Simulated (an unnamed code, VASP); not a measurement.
**One calculation of Si, two programs**

```
CELL_PARAMETERS angstrom
1.83728 -4.64570 0.00000
1.83728 4.64570 0.00000
0.00000 0.00000 3.60811
ATOMIC_POSITIONS crystal
Si 0.67155 0.32845 0.50000
Si 0.32845 0.67155 0.50000
Si 0.50000 0.50000 0.00000
```

Alike in both runs: task relaxation of cell and atoms; functional PBE; k mesh 14 × 14 × 14; occupations gaussian, width 0.1 eV; no spin polarisation.

|  | VASP | unnamed code |
| --- | --- | --- |
| version | VASP 6.6.1 | unnamed code |
| potentials or method | VASP PAW PBE potentials, release 64 (Si) | scalar-relativistic, plane waves, PAW |
| plane-wave cutoff (eV) | 600 | 420 |
| valence electrons in the cell | 12 | 12 |

VASP gave:

```
gap on the k mesh at the Fermi level, each at its own relaxed structure (eV)  : none
relaxed volume (Å³/atom)                                                      : 20.51
relaxed length of the cell vector where the two differ most in proportion (Å) : 4.984
```

Problem. What did the unnamed code give for the same quantities?

Solution. gap on the k mesh at the Fermi level, each at its own relaxed structure (eV): none; relaxed volume (Å³/atom): 20.53; relaxed length of the cell vector where the two differ most in proportion (Å): 4.986.

A gap of «none» marks a metal or a gap that the smearing closes.

Cost of the runs:

- unnamed code: 59 s of wall time on 1 thread of an Intel Xeon Platinum 8488C (Sapphire Rapids), started by `dft run input.yaml --threads 1 --pin off --max-ram 2560MiB --backend cpu --events-out ev --progress --plain --runs-dir out`.

Each run was timed once on a host shared with other jobs, which can slow it. The unnamed code's time covers its whole relaxation, of 4 steps. The unnamed code was a development build.
